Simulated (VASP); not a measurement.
A run of VASP 6.6.1 is set up as follows.

Contents of INCAR:

```
PREC = Accurate
ENCUT = 600
EDIFF = 1E-6
ISMEAR = -1
SIGMA = 0.1
LREAL = F
LASPH = T
NELM = 200
ALGO = Normal
ISIF = 2
LWAVE = F
LCHARG = F
LNONCOLLINEAR = T
MAGMOM = 0 0 0 0 0 0
LORBIT = 11
LSORBIT = T
GGA_COMPAT = F
LORBMOM = T
GGA = CA
NBANDS = 16
```

The input KPOINTS:

```
regular mesh
0
Gamma
  16 16 9
```

File POSCAR:

```
Be
1.0
    2.2295160349      0.0000000000      0.0000000000
   -1.1147580175      1.9308175244      0.0000000000
    0.0000000000      0.0000000000      3.5083258358
Be
2
Direct
    0.3333333333      0.6666666667      0.2500000000
    0.6666666667      0.3333333333      0.7500000000
```

Potentials or basis: VASP PAW LDA potentials, release 64 (Be).

The run is started by

```console
$ cat potpaw_LDA.64/Be/POTCAR > POTCAR
$ mpirun -np 1 vasp_ncl > vasp.out
```

Predict the net moment.

0.00 μB per cell.

Estimate the pressure.

0.4 GPa.

Moments on the atoms (μB; x, y, z):
```
Be  0.00 0.00 0.00
Be  0.00 0.00 0.00
```

Timing: the LDA single point with spin-orbit coupling behind this (2 atoms in its input) took 42 s (wall time) on one MPI rank of Intel Xeon (Emerald Rapids). The host was shared with other jobs.
